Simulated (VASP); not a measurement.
# P: single point with PBE

P:

```
P
1.0
    -1.61805    1.86193    3.34491
     1.61805   -1.86193    3.34491
     1.61805    1.86193   -3.34491
P
2
Direct
  0.10890 0.35890 0.75000
  0.89110 0.64110 0.25000
```

The cell was generated, and may not be a known phase.

```
Program                : VASP 6.6.1
Task                   : single point
Functional             : PBE
Potentials or basis    : VASP PAW PBE potentials, release 64 (P)
Cutoff                 : 520 eV
k mesh                 : 22 × 22 × 22
Occupations            : gaussian, width 0.1 eV
Spin                   : no spin polarisation
Dipole correction      : no
Further INCAR settings : ALGO = Normal; EDIFF = 1e-06; NBANDS = 12
```

```yaml
Pressure: -0.2 GPa
Largest_force: 0.072 eV/Å
Band_gap_on_the_k_mesh: zero (bands 5 and 6 overlap by 3.29 eV)
```

Forces on the atoms (eV/Å):
```
P    0.000  0.000 -0.072
P    0.000  0.000  0.072
```

Stress tensor (GPa, compression positive):
```
-0.29  0.00  0.00
 0.00  0.07  0.00
 0.00  0.00 -0.31
```

Levels at points of the mesh, in eV from the Fermi level:
| k point | band 3 | band 4 | band 5 | band 6 | band 7 | band 8 |
| --- | --- | --- | --- | --- | --- | --- |
| (0.00, 0.00, 0.00) | -4.21 | -2.27 | -1.47 | -0.65 | 2.14 | 2.53 |
| (0.50, 0.00, 0.00) | -4.00 | -3.54 | -2.54 | 2.39 | 4.00 | 4.61 |
| (0.00, 0.50, 0.00) | -5.32 | -2.71 | -1.62 | 1.11 | 2.89 | 5.49 |
| (0.50, 0.50, 0.00) | -5.07 | -5.07 | -1.49 | -1.49 | 4.37 | 4.37 |
| (0.50, 0.50, 0.50) | -3.86 | -3.17 | 0.72 | 1.49 | 5.04 | 5.27 |

Wall time 8.1 min on 1 thread of Intel(R) Xeon(R) Platinum 8488C (Sapphire Rapids) (shared host), peak memory 0.63 GiB.
